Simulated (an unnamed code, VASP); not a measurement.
Al in VASP and in the unnamed code

```
CELL_PARAMETERS angstrom
2.81442 0.00000 0.00000
-1.40721 2.43736 0.00000
0.00000 0.00000 9.24105
ATOMIC_POSITIONS crystal
Al 0.91373 0.00000 0.00000
Al 0.33333 0.66667 0.25000
Al 0.08627 0.00000 0.50000
Al 0.66667 0.33333 0.75000
```

Change from the starting cell: mode 4 frozen in at -0.243 Å, equal normal strain along x and y +0.0000.

Alike in both runs: task single point; functional PBE; dispersion D3(BJ); k mesh 18 × 18 × 4; occupations gaussian, width 0.15 eV; no spin polarisation.

|  | VASP | unnamed code |
| --- | --- | --- |
| version | VASP 6.6.1 | unnamed code |
| potentials or method | VASP PAW PBE potentials, release 64 (Al) | scalar-relativistic, plane waves, PAW |
| plane-wave cutoff (eV) | 520 | 420 |
| valence electrons in the cell | 12 | 12 |

|  | VASP | unnamed code | unnamed code less VASP |
| --- | --- | --- | --- |
| gap on the k mesh at the Fermi level (eV) | none | none | - |
| pressure (GPa) | 0.5 | 0.5 | +0.01 |
| traceless stress, the component that is largest in VASP (GPa) | 0.99 | 0.98 | -0.004 |
| rms of the force components (eV/Å) | 0.089 | 0.090 | +0.0004 |

Atom by atom the forces differ by 0.000 eV/Å (rms over components). A gap of «none» marks a metal or a gap that the smearing closes.

Time and hardware:

|  | VASP | unnamed code |
| --- | --- | --- |
| wall time | not given | 23 s |
| run on | 1 core | 2 threads |
| processor | Intel Xeon Platinum 8259CL (Skylake/Cascade Lake) | Arm Neoverse N1 |
| launch command | `mpirun -np 1 vasp_std > vasp.out` | `dft run input.yaml --threads 2 --pin off --max-ram 4096MiB --backend cpu --events-out ev --progress --plain --runs-dir out` |

Each run was timed once on a host shared with other jobs, which can slow it. A time includes anything else that the run computed. The unnamed code was a development build. These times show the scale of the cost.
